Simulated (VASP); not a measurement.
# VBiO4 (I4_1/a) in VASP: single point with PBE

Aim: the single point of VBiO4 with PBE.

Program: VASP 6.6.1. These are calculated values, not measurements. Logs are shortened: lines on timing, memory, paths and dates and some standing lists are left out, and cuts for length are marked.

### 1 The cell of the first run

The structure is tetragonal, space group I4_1/a (No. 88). The conventional cell has a = 5.167 Å, b = 5.167 Å, c = 11.775 Å, α = 90.00°, β = 90.00°, γ = 90.00°. V (site symmetry -4) has 4 O at 1.74 Å within 2.3 Å. Bi (site symmetry -4) has 8 O at 2.45 to 2.51 Å within 3.2 Å. O (site symmetry 1) has 1 V at 1.74 Å within 2.3 Å.

### 2 Single point, PBE

INCAR

```
SYSTEM = VBiO4
PREC = Accurate
ENCUT = 520
EDIFF = 1E-7
ISMEAR = -1
SIGMA = 0.02
LREAL = .FALSE.
LASPH = .TRUE.
NELM = 80
ALGO = Normal
ISIF = 2
LWAVE = .FALSE.
LCHARG = .FALSE.
GGA = PE
NBANDS = 64
```

KPOINTS

```
regular mesh
0
G
  6 6 6
  0 0 0
```

POSCAR

```
VBiO4
1.0
   -2.5834815079      2.5834815079      5.8874191434
    2.5834815079     -2.5834815079      5.8874191434
    2.5834815079      2.5834815079     -5.8874191434
V Bi O
2 2 8
Direct
    0.5000000000      0.5000000000      0.0000000000
    0.2500000000      0.7500000000      0.5000000000
    0.0000000000      0.0000000000      0.0000000000
    0.7500000000      0.2500000000      0.5000000000
    0.1727321401      0.5601272647      0.8891179445
    0.3101272647      0.9210093202      0.8873951246
    0.0336141956      0.4227321401      0.1126048754
    0.6710093202      0.2836141956      0.1108820555
    0.0789906798      0.9663858044      0.3891179445
    0.7163858044      0.8272678599      0.3873951246
    0.5772678599      0.6898727353      0.6108820555
    0.4398727353      0.3289906798      0.6126048754
```

Potentials or basis: VASP PAW PBE potentials, release 64 (V_sv, Bi_d, O).

Run with:

```sh
cat potpaw_PBE.64/V_sv/POTCAR potpaw_PBE.64/Bi_d/POTCAR potpaw_PBE.64/O/POTCAR > POTCAR
mpirun -np 1 vasp_std > vasp.out
```

OUTCAR:

```text
SYSTEM = VBiO4
   PREC = Accurate
   ENCUT = 520
   EDIFF = 1E-7
   ISMEAR = -1
   LREAL = .FALSE.
   LASPH = .TRUE.
   NELM = 80
   ISIF = 2
   GGA = PE

 ion  position               nearest neighbor table
   1  0.500  0.500  0.000-   5 1.74   8 1.74  12 1.74  10 1.74
   2  0.250  0.750  0.500-   6 1.74   9 1.74  11 1.74   7 1.74
   3  0.000  0.000  0.000-  12 2.45   5 2.45   8 2.45  10 2.45   7 2.51   9 2.51  11 2.51   6 2.51
                             4 3.92   4 3.92   4 3.92   4 3.92
   4  0.750  0.250  0.500-  11 2.45   6 2.45   7 2.45   9 2.45  10 2.51   5 2.51  12 2.51   8 2.51
                             3 3.92   3 3.92   3 3.92   3 3.92
   5  0.173  0.560  0.889-   1 1.74   3 2.45   4 2.51
   6  0.310  0.921  0.887-   2 1.74   4 2.45   3 2.51
   7  0.034  0.423  0.113-   2 1.74   4 2.45   3 2.51
   8  0.671  0.284  0.111-   1 1.74   3 2.45   4 2.51
   9  0.079  0.966  0.389-   2 1.74   4 2.45   3 2.51
  10  0.716  0.827  0.387-   1 1.74   3 2.45   4 2.51
  11  0.577  0.690  0.611-   2 1.74   4 2.45   3 2.51
  12  0.440  0.329  0.613-   1 1.74   3 2.45   4 2.51

  LATTYP: Found a body centered tetragonal cell.
 ALAT       =     5.1669630158
 C/A-ratio  =     2.2788702475

  Lattice vectors:

 A1 = (  -2.5834815079,   2.5834815079,   5.8874191434)
 A2 = (   2.5834815079,  -2.5834815079,   5.8874191434)
 A3 = (   2.5834815079,   2.5834815079,  -5.8874191434)

Analysis of symmetry for initial positions (statically):
=====================================================================
 Subroutine PRICEL returns:
 Original cell was already a primitive cell.

 Routine SETGRP: Setting up the symmetry group for a
 body centered tetragonal supercell.

 Subroutine GETGRP returns: Found  8 space group operations
 (whereof  4 operations were pure point group operations)
 out of a pool of 16 trial point group operations.

The static configuration has the point symmetry S_4 .
 The point group associated with its full space group is C_4h.

Analysis of symmetry for dynamics (positions and initial velocities):
=====================================================================
 Subroutine PRICEL returns:
 Original cell was already a primitive cell.

 Routine SETGRP: Setting up the symmetry group for a
 body centered tetragonal supercell.

 Subroutine GETGRP returns: Found  8 space group operations
 (whereof  4 operations were pure point group operations)
 out of a pool of 16 trial point group operations.

The dynamic configuration has the point symmetry S_4 .
 The point group associated with its full space group is C_4h.

 Subroutine INISYM returns: Found  8 space group operations
 (whereof  4 operations are pure point group operations),
 and found     1 'primitive' translations

----------------------------------------------------------------------------------------

                                     Primitive cell

  volume of cell :     157.1794

  direct lattice vectors                    reciprocal lattice vectors
    -2.583481508  2.583481508  5.887419143     0.000000000  0.193537286  0.084926856
     2.583481508 -2.583481508  5.887419143     0.193537286  0.000000000  0.084926856
     2.583481508  2.583481508 -5.887419143     0.193537286  0.193537286  0.000000000

  length of vectors
     6.928957900  6.928957900  6.928957900     0.211351016  0.211351016  0.273703055

  position of ions in fractional coordinates (direct lattice)
     0.500000000  0.500000000  0.000000000
     0.250000000  0.750000000  0.500000000
     0.000000000  0.000000000  0.000000000
     0.750000000  0.250000000  0.500000000
     0.172732140  0.560127265  0.889117945
     0.310127265  0.921009320  0.887395125
     0.033614196  0.422732140  0.112604875
     0.671009320  0.283614196  0.110882055
     0.078990680  0.966385804  0.389117945
     0.716385804  0.827267860  0.387395125
     0.577267860  0.689872735  0.610882055
     0.439872735  0.328990680  0.612604875

  ion indices of the primitive-cell ions
   primitive index   ion index
                 1           1
                 2           2
                 3           3
                 4           4
                 5           5
                 6           6
                 7           7
                 8           8
                 9           9
                10          10
                11          11
                12          12

----------------------------------------------------------------------------------------

 KPOINTS: regular mesh

Automatic generation of k-mesh.
 Grid dimensions read from file:
 generate k-points for:    6    6    6

 Generating k-lattice:

  Cartesian coordinates                     Fractional coordinates (reciprocal lattice)
     0.000000000  0.032256214  0.014154476     0.166666667  0.000000000  0.000000000
     0.032256214  0.000000000  0.014154476     0.000000000  0.166666667  0.000000000
     0.032256214  0.032256214  0.000000000     0.000000000  0.000000000  0.166666667

  Length of vectors
     0.035225169  0.035225169  0.045617176

  Shift w.r.t. Gamma in fractional coordinates (k-lattice)
     0.000000000  0.000000000  0.000000000

 Subroutine IBZKPT returns following result:
 ===========================================

 Found     36 irreducible k-points:

 Following reciprocal coordinates:
            Coordinates               Weight
  0.000000  0.000000  0.000000      1.000000
  0.166667  0.000000  0.000000      8.000000
  0.333333 -0.000000  0.000000      8.000000
  0.500000  0.000000 -0.000000      4.000000
  0.166667  0.166667  0.000000      8.000000
  0.333333  0.166667 -0.000000      8.000000
[... 16 lines left out ...]
  0.333333 -0.333333  0.166667      4.000000
 -0.166667  0.333333  0.166667      8.000000
 [... further k-points ...]
   k-points           NKPTS =     36   k-points in BZ     NKDIM =     36   number of bands    NBANDS=     64
   number of dos      NEDOS =    301   number of ions     NIONS =     12
   total plane-waves  NPLWV = 157464
   dimension x,y,z NGX =    54 NGY =   54 NGZ =   54
   dimension x,y,z NGXF=   108 NGYF=  108 NGZF=  108
   ions per type =               2   2   8
   NGX,Y,Z   is equivalent  to a cutoff of  12.96, 12.96, 12.96 a.u.
   NGXF,Y,Z  is equivalent  to a cutoff of  25.91, 25.91, 25.91 a.u.
 SYSTEM =  VBiO4
   PREC   = accura    normal or accurate (medium, high low for compatibility)
   ISTART =      0    job   : 0-new  1-cont  2-samecut
   ICHARG =      2    charge: 1-file 2-atom 10-const
   ISPIN  =      1    spin polarized calculation?
   LNONCOLLINEAR =      F non collinear calculations
   LSORBIT =      F    spin-orbit coupling
   LASPH  =      T    aspherical Exc in radial PAW
   ENCUT  =  520.0 eV  38.22 Ry    6.18 a.u.  12.88 12.88 12.88*2*pi/ulx,y,z
   NELM   =     80;   NELMIN=  2; NELMDL= -5     # of ELM steps
   EDIFF  = 0.1E-06   stopping-criterion for ELM
   LREAL  =      F    real-space projection
   EDIFFG = 0.1E-05   stopping-criterion for IOM
   NSW    =      0    number of steps for IOM
   IBRION =     -1    ionic relax: 0-MD 1-quasi-New 2-CG
   NFREE  =      0    steps in history (QN), initial steepest desc. (CG)
   ISIF   =      2    stress and relaxation
   ISYM   =      2    0-nonsym 1-usesym 2-fastsym
   POTIM  = 0.5000    time-step for ionic-motion
   TEBEG  =    0.0;   TEEND  =   0.0 temperature during run
   PSTRESS=    0.0 pullay stress
   NELECT =     104.0000    total number of electrons
   NUPDOWN=      -1.0000    fix difference up-down
   EMIN   =  10.00;   EMAX   =-10.00  energy-range for DOS
   EFERMI =   0.00;   METHOD = LEGACY
   ISMEAR =    -1;   SIGMA  =   0.02  broadening in eV -4-tet -1-fermi 0-gaus
   EFERMI_NEDOS =   21; number of points for ismear=-14 and -15
   IALGO  =     38    algorithm
   IMIX   =      4    mixing-type and parameters
     AMIX     =   0.40;   BMIX     =  1.00
     AMIX_MAG =   1.60;   BMIX_MAG =  1.00
  volume/ion in A,a.u.               =      13.10        88.39
  Fermi-wavevector in a.u.,A,eV,Ry     =   1.426551  2.695791 27.688517  2.035049
  Thomas-Fermi vector in A             =   2.546816
   LORBIT       =      0    0 simple, 1 ext, 2 COOP (PROOUT), +10 PAW based schemes
   GGA     = PE    functional components
   LHFCALC =     F    Hartree Fock is set to
   AEXX    =    0.0000 exact exchange contribution
   IVDW    =     0    specifies the selected vdW correction
   LEPSILON=     F    determine dielectric tensor
   LRPA    =     F    only Hartree local field effects (RPA)
 non-spin polarized calculation
  energy-cutoff  :      520.00
  volume of cell :      157.18
 maximum number of plane-waves:      4290
 NGX is ok and might be reduce to    54
   NGX = 25   NGY = 25   NGZ = 25

 number of electron     104.0000001 magnetization

 Free energy of the ion-electron system (eV)
  ---------------------------------------------------
  ext. energy  EPLUGINS =         0.00000000
  ---------------------------------------------------
  free energy    TOTEN  =       -89.03924523 eV

  energy without entropy =      -89.03924523  energy(sigma->0) =      -89.03924523

 E-fermi :   4.8324     XC(G=0): -10.7443

 val. band max:        4.3930793901   @ k =  -0.3333   0.3333   0.0000
 cond. band min:       6.6165733705   @ k =   0.3333  -0.3333   0.1667
 fundamental gap:      2.2234939804
 Fermi energy:         4.8323619805

 k-point     1 :       0.0000    0.0000    0.0000
  band No.  band energies     occupation
      1     -59.8176      2.00000
      2     -59.8170      2.00000
      3     -33.7520      2.00000
      4     -33.7520      2.00000
      5     -33.7502      2.00000
      6     -33.7502      2.00000
[... 56 lines left out ...]
     63       9.6930      0.00000
     64       9.6930      0.00000

 k-point     2 :       0.1667    0.0000    0.0000
  band No.  band energies     occupation
      1     -59.8176      2.00000
      2     -59.8170      2.00000
      3     -33.7523      2.00000
      4     -33.7521      2.00000
      5     -33.7504      2.00000
      6     -33.7499      2.00000
[... 1530 lines left out ...]
     63       9.6501      0.00000
     64      10.0089      0.00000

 [... further k-points ...]

------------------------ aborting loop because EDIFF is reached ----------------------------------------

  FORCE on cell =-STRESS in cart. coord.  units (eV):
  Direction    XX          YY          ZZ          XY          YZ          ZX
  --------------------------------------------------------------------------------------
  -------------------------------------------------------------------------------------
  Total        0.5827268      0.5827268      0.4190583      0.0000006      0.0000000      0.0000000
  in kB        5.9399111      5.9399111      4.2715879      0.0000063      0.0000000      0.0000000
  external PRESSURE =       5.3838033 kB  Pullay stress =       0.0000000 kB

 VOLUME and BASIS-vectors are now :
 -----------------------------------------------------------------------------
  energy-cutoff  :      520.00
  volume of cell :      157.18
      direct lattice vectors                 reciprocal lattice vectors
    -2.583481508  2.583481508  5.887419143     0.000000000  0.193537286  0.084926856
     2.583481508 -2.583481508  5.887419143     0.193537286  0.000000000  0.084926856
     2.583481508  2.583481508 -5.887419143     0.193537286  0.193537286  0.000000000

 POSITION                                       TOTAL-FORCE (eV/Angst)
 -----------------------------------------------------------------------------------
      0.00000      0.00000      5.88742        -0.000000     -0.000000      0.000000
      2.58348      0.00000      2.94371        -0.000000     -0.000000      0.000000
      0.00000      0.00000      0.00000        -0.000000     -0.000000      0.000000
      0.00000      2.58348      2.94371        -0.000000     -0.000000      0.000000
      3.29785      1.29619     -0.91996         0.054135     -0.098716     -0.069990
      3.87077      0.71437      2.02375         0.098716      0.054135     -0.069990
      1.29619     -0.71437      2.02375        -0.098716     -0.054135     -0.069990
     -0.71437      1.28729      4.96746        -0.054135      0.098716     -0.069990
      3.29785     -1.28729      3.86367         0.054135     -0.098716      0.069990
      1.28729      0.71437      6.80738         0.098716      0.054135      0.069990
      1.86912      1.28729      3.86367        -0.054135      0.098716      0.069990
      1.29619      1.86912      0.91996        -0.098716     -0.054135      0.069990
 -----------------------------------------------------------------------------------
    total drift:                               -0.000000      0.000000      0.000000

  FREE ENERGIE OF THE ION-ELECTRON SYSTEM (eV)
  ---------------------------------------------------
  free  energy   TOTEN  =       -89.0392452255 eV

  energy  without entropy=      -89.0392452255  energy(sigma->0) =      -89.03924523
```

It took 25 min on 1 thread of Intel Xeon 8259CL, shared host; peak memory 0.58 GiB.

Results:

| Quantity | Value |
| --- | --- |
| Free energy | -89.0392 eV |
| Pressure | 0.5 GPa |
| Largest force | 0.133 eV/Å |
| Band gap on the k mesh | 2.22 eV (least direct gap 2.29 eV) |

Forces in eV/Å, atoms in the order of the input:
```
V    0.000  0.000  0.000
V    0.000  0.000  0.000
Bi   0.000  0.000  0.000
Bi   0.000  0.000  0.000
O    0.054 -0.099 -0.070
O    0.099  0.054 -0.070
O   -0.099 -0.054 -0.070
O   -0.054  0.099 -0.070
O    0.054 -0.099  0.070
O    0.099  0.054  0.070
O   -0.054  0.099  0.070
O   -0.099 -0.054  0.070
```

Caveat: spin-orbit coupling is left out, which moves the levels of the heavy elements. A k mesh can miss the band edges.
